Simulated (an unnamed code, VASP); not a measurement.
**Two plane-wave programs on Ta**

```
CELL_PARAMETERS angstrom
-1.71733 1.71733 1.51918
1.71733 -1.71733 1.51918
1.71733 1.71733 -1.51918
ATOMIC_POSITIONS crystal
Ta 0.00000 0.00000 0.00000
```

Change from the starting cell: strain +0.040 along x and y, -0.080 along z, atoms carried along.

Alike in both runs: task single point; functional PBEsol; k mesh 20 × 20 × 20; occupations gaussian, width 0.15 eV; no spin polarisation.

|  | VASP | unnamed code |
| --- | --- | --- |
| version | VASP 6.6.1 | unnamed code |
| potentials or method | VASP PAW PBE potentials, release 64 (Ta_pv) | scalar-relativistic, plane waves, PAW |
| plane-wave cutoff (eV) | 520 | 420 |
| valence electrons in the cell | 11 | 13 |

```tsv
	VASP	unnamed code	unnamed code less VASP
gap on the k mesh at the Fermi level (eV)	none	none	-
pressure (GPa)	-1.3	-1.5	-0.16
traceless stress, the component that is largest in VASP (GPa)	5.92	5.95	+0.033
```

VASP's potentials were made for PBE, not for PBEsol. A gap of «none» marks a metal or a gap that the smearing closes. With one functional, cell and mesh, what is left measures potentials, basis and numerics. VASP's potentials hold 11 valence electrons a cell and the unnamed code's 13, so a difference there can come from the potentials and not from the codes.

Spin-orbit coupling is off throughout.

Time and hardware:

- unnamed code: 13 s of wall time on 1 thread of an Intel Xeon at 2.5 GHz (Skylake/Cascade Lake), started by `dft run input.yaml --threads 1 --pin off --max-ram 2560MiB --backend cpu --events-out ev --progress --plain --runs-dir out`.

Each time is that of a single run on a shared host, so it is rough. A time includes anything else that the run computed. The unnamed code was a development build. These times show the scale of the cost.
